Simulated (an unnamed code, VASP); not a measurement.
**BeH2: VASP beside the unnamed code**

```xyz
12
Lattice="-4.1378 -0.0032 -0.0492 -0.0472 -0.0189 -4.4941 -0.0041 -5.3001 -0.0217" Properties=species:S:1:pos:R:3 pbc="T T T"
Be   -3.3327   -4.7238   -1.1532
Be   -2.1610   -0.9775    0.0544
Be   -0.5586   -4.8180   -3.3317
Be   -4.0780   -2.5168   -4.4949
H    -2.2872   -0.0025   -1.2803
H    -4.3916   -5.0889   -4.5313
H    -4.1136   -5.5429   -2.3221
H    -3.4546   -3.2176   -1.1430
H    -1.9090    0.0027   -3.5898
H    -3.0792   -1.9057   -4.1094
H    -1.1526   -1.7108   -0.6569
H    -0.8481   -3.2136   -3.1607
```

Change from the starting cell: cell x1, atoms moved at random (sigma 0.15 Å) and cell strained at random (1.5 %), then relaxed without symmetry.

Alike in both runs: task relaxation of cell and atoms; functional PBE; k mesh 4 × 4 × 4; occupations gaussian, width 0.1 eV; no spin polarisation.

|  | VASP | unnamed code |
| --- | --- | --- |
| version | VASP 6.6.1 | unnamed code |
| potentials or method | VASP PAW PBE potentials, release 64 (Be, H), cutoff 600 eV | scalar-relativistic, plane waves, PAW |
| valence electrons in the cell | 16 | 16 |

The unnamed code gave:

| Property | Result |
| --- | --- |
| gap on the k mesh at the Fermi level, each at its own relaxed structure (eV) | 4.19 |
| relaxed volume (Å³/atom) | 8.55 |
| relaxed cell length with the largest relative difference (Å) | 4.228 |

Task: Estimate VASP's values.

Result: gap on the k mesh at the Fermi level, each at its own relaxed structure (eV): 4.19; relaxed volume (Å³/atom): 8.55; relaxed cell length with the largest relative difference (Å): 4.239.

Time and hardware:

|  | VASP | unnamed code |
| --- | --- | --- |
| wall time | not given | 40 s |
| run on | 1 core | 1 thread |
| processor | Intel Xeon Platinum 8559C (Emerald Rapids) | Arm Neoverse V2 |
| launch command | `mpirun -np 1 vasp_std > vasp.out` | `dft run input.yaml --threads 1 --pin off --max-ram 2560MiB --backend cpu --events-out ev --progress --plain --runs-dir out` |

Each time is that of a single run on a host shared with other jobs, which can slow it. The unnamed code's time covers its whole relaxation, of 7 steps. The unnamed code was a development build.
